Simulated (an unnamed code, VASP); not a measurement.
**Two plane-wave programs on AlC**

```
Al C
1.0
     2.69160    0.00000    0.00000
     0.00000    2.69160    0.00000
     0.00000    0.00000    2.69160
Al C
1 1
Direct
  0.50000 0.50000 0.50000
  0.00000 0.00000 0.00000
```

Alike in both runs: task relaxation of cell and atoms; functional PBE; k mesh 20 × 20 × 20; occupations gaussian, width 0.1 eV; no spin polarisation.

|  | VASP | unnamed code |
| --- | --- | --- |
| version | VASP 6.6.1 | unnamed code |
| potentials or method | VASP PAW PBE potentials, release 64 (Al, C) | scalar-relativistic, plane waves, PAW |
| plane-wave cutoff (eV) | 600 | 420 |
| valence electrons in the cell | 7 | 7 |

|  | VASP | unnamed code | unnamed code less VASP |
| --- | --- | --- | --- |
| gap on the k mesh at the Fermi level, each at its own relaxed structure (eV) | none | none | - |
| relaxed volume (Å³/atom) | 9.80 | 9.80 | +0.004 |
| relaxed length of the cell vector where the two differ most in proportion (Å) | 2.696 | 2.696 | +0.0004 |

A gap of «none» marks a metal or a gap that the smearing closes.

How long it took:

- unnamed code: 52 s of wall time on 1 thread of an Intel Xeon at 2.5 GHz (Skylake/Cascade Lake), started by `dft run input.yaml --threads 1 --pin off --max-ram 2560MiB --backend cpu --events-out ev --progress --plain --runs-dir out`.

Each run was timed once on a shared host, so it is rough. The unnamed code's time covers its whole relaxation, of 4 steps. The unnamed code was a development build. These times show the scale of the cost.
